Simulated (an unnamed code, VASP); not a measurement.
# HgTe in VASP and in the unnamed code

```
Hg Te
1.0
     4.64244    0.00600   -0.00079
    -2.31603    3.97189   -0.01288
    -0.00177   -0.03433   10.34840
Hg Te
3 3
Direct
  0.29206 0.28048 0.99477
  0.99329 0.68827 0.65326
  0.72694 0.97788 0.33837
  0.48695 0.47550 0.47800
  0.99824 0.51832 0.17566
  0.49915 0.98264 0.83729
```

Change from the starting cell: kmesh displaced: [2, 2, 1] Gamma-centred.

Alike in both runs: task single point; functional r2SCAN; k mesh 2 × 2 × 1; occupations gaussian, width 0.02 eV; no spin polarisation.

|  | VASP | unnamed code |
| --- | --- | --- |
| version | VASP 6.6.1 | unnamed code |
| potentials or method | VASP PAW PBE potentials, release 64 (Hg, Te), cutoff 520 eV | scalar-relativistic, plane waves, PAW |
| valence electrons in the cell | 54 | 108 |

The unnamed code gave:

* gap on the k mesh at the Fermi level (eV): 0.65
* least direct gap on the mesh (eV): 1.20
* pressure (GPa): 4.6
* traceless stress, the component that is largest in VASP (GPa): 2.57
* rms of the force components (eV/Å): 0.973

Problem. Estimate VASP's values.

Solution. gap on the k mesh at the Fermi level (eV): 0.64; least direct gap on the mesh (eV): 1.18; pressure (GPa): 4.8; traceless stress, the component that is largest in VASP (GPa): 2.61; rms of the force components (eV/Å): 0.987.

VASP's potentials were made for PBE, not for r2SCAN. Atom by atom the forces differ by 0.022 eV/Å (rms over components). VASP's potentials hold 54 valence electrons a cell and the unnamed code's 108, so a difference there can come from the potentials and not from the codes.

The k mesh is coarse, so the values compare programs but aren't converged. Spin-orbit coupling is off throughout.

Cost of the runs:

- unnamed code: 30 s of wall time on 1 thread of an Intel Xeon at 2.5 GHz (Skylake/Cascade Lake), started by `dft run input.yaml --threads 1 --pin off --max-ram 2560MiB --backend cpu --events-out ev --progress --plain --runs-dir out`.

Each run was timed once on a host shared with other jobs, which can slow it. A run may also have computed things that aren't shown. The unnamed code was a development build. These times show the scale of the cost.
